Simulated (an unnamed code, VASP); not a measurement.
**One calculation of AlNi3, two programs**

```xyz
4
Lattice="0.0000 2.8019 2.8019 2.8019 0.0000 2.8019 2.8019 2.8019 0.0000" Properties=species:S:1:pos:R:3 pbc="T T T"
Al    2.8019    2.8019    2.8019
Ni    1.4009    1.4009    1.4009
Ni    0.0000    0.0000    0.0000
Ni    4.2028    4.2028    4.2028
```

Alike in both runs: task single point; functional PBEsol; k mesh 14 × 14 × 14; occupations tetrahedron; no spin polarisation.

```csv
,VASP,unnamed code
version,VASP 6.6.1,unnamed code
potentials or method,"VASP PAW PBE potentials, release 64 (Al, Ni)","scalar-relativistic, plane waves, PAW"
plane-wave cutoff (eV),520,420
valence electrons in the cell,33,57
```

VASP gave:

* gap on the k mesh at the Fermi level (eV): none
* pressure (GPa): -0.7

Problem. Estimate the unnamed code's values.

Solution. gap on the k mesh at the Fermi level (eV): none; pressure (GPa): -0.8.

VASP's potentials were made for PBE, not for PBEsol. A gap of «none» marks a metal or a gap that the smearing closes. The functional is the same, so the differences come from potentials, cutoffs and numerics. VASP's potentials hold 33 valence electrons a cell and the unnamed code's 57, so a difference there can come from the potentials and not from the codes. The unnamed code's warnings: band table not solved further, tetrahedron derivatives may miss energy slope.

Cost of the runs:

|  | VASP | unnamed code |
| --- | --- | --- |
| wall time | not given | 19 s |
| run on | 1 core | 1 thread |
| processor | AMD EPYC 9R45 (Zen 5) | Intel Xeon at 2.5 GHz (Skylake/Cascade Lake) |
| launch command | `mpirun -np 1 vasp_std > vasp.out` | `dft run input.yaml --threads 1 --pin off --max-ram 2560MiB --backend cpu --events-out ev --progress --plain --runs-dir out` |

Each run was timed once on a shared host, so it is rough. A run may also have computed things that aren't shown. The unnamed code was a development build. These times show the scale of the cost.
